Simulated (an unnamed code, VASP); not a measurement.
## MoS2: VASP beside the unnamed code

File INCAR:

```
SYSTEM = MoS2
  PREC = Accurate
  ENCUT = 520
  EDIFF = 1E-7
  ISMEAR = 1
  SIGMA = 0.168
  LREAL = .FALSE.
  LASPH = .TRUE.
  NELM = 80
  ALGO = Normal
  ISIF = 2
  LWAVE = .FALSE.
  LCHARG = .FALSE.
  GGA = PS
  NBANDS = 35
```

File KPOINTS:

```
regular mesh
0
G
  12 12 2
  0 0 0
```

Contents of POSCAR:

```
MoS2
1.0
    2.9846000000      0.0000000000      0.0000000000
   -1.4923000000      2.5847394201      0.0000000000
    0.0000000000      0.0000000000     13.0731000000
Mo S
2 4
Direct
    0.3333333333      0.6666666667      0.2500000000
    0.6666666667      0.3333333333      0.7500000000
    0.3333333333      0.6666666667      0.6259932117
    0.6666666667      0.3333333333      0.1259932117
    0.3333333333      0.6666666667      0.8740067883
    0.6666666667      0.3333333333      0.3740067883
```

Input for the unnamed code:

```yaml
crystal:
  lattice:
    - [2.9846, 0.0, 0.0]
    - [-1.4923, 2.5847394201, 0.0]
    - [0.0, 0.0, 13.0731]
  atoms:
    - { symbol: Mo, position: [0.3333333333, 0.6666666667, 0.25] }
    - { symbol: Mo, position: [0.6666666667, 0.3333333333, 0.75] }
    - { symbol: S, position: [0.3333333333, 0.6666666667, 0.6259932117] }
    - { symbol: S, position: [0.6666666667, 0.3333333333, 0.1259932117] }
    - { symbol: S, position: [0.3333333333, 0.6666666667, 0.8740067883] }
    - { symbol: S, position: [0.6666666667, 0.3333333333, 0.3740067883] }
basis:
  ecutwfc: 420
kpoints:
  mp_grid: { grid: [12, 12, 2] }
hamiltonian:
  xc: pbesol
scf:
  occupations: { method: cold, width: 0.2 }
output:
  forces: true
  stress: true
  eigenvalues: true
```

Alike in both runs: task single point; functional PBEsol; k mesh 12 × 12 × 2; no spin polarisation.

|  | VASP | unnamed code |
| --- | --- | --- |
| version | VASP 6.6.1 | unnamed code |
| potentials or method | VASP PAW PBE potentials, release 64 (Mo_sv, S) | scalar-relativistic, plane waves, PAW |
| plane-wave cutoff (eV) | 520 | 420 |
| occupations | methfessel-paxton of order 1, width 0.168 eV | cold, width 0.2 eV |
| valence electrons in the cell | 52 | 52 |

```tsv
	VASP	unnamed code	unnamed code less VASP
pressure (GPa)	10.3	10.3	0.00
traceless stress, the component that is largest in VASP (GPa)	-11.27	-11.22	+0.054
rms of the force components (eV/Å)	0.030	0.030	-0.0003
```

VASP's potentials were made for PBE, not for PBEsol. Atom by atom the forces differ by 0.000 eV/Å (rms over components).

Run times:

|  | VASP | unnamed code |
| --- | --- | --- |
| wall time | not given | 2.9 s |
| run on | 1 core | 2 threads |
| processor | AMD EPYC 9R14 (Zen 4) | AMD EPYC 7R43 (Zen 3) |
| launch command | `mpirun -np 1 vasp_std > vasp.out` | `dft run input.yaml --threads 2 --pin off --max-ram 4096MiB --backend cpu --events-out ev --progress --plain --runs-dir out` |

Each run was timed once on a host shared with other jobs, which can slow it. A time includes anything else that the run computed. The unnamed code was a development build.
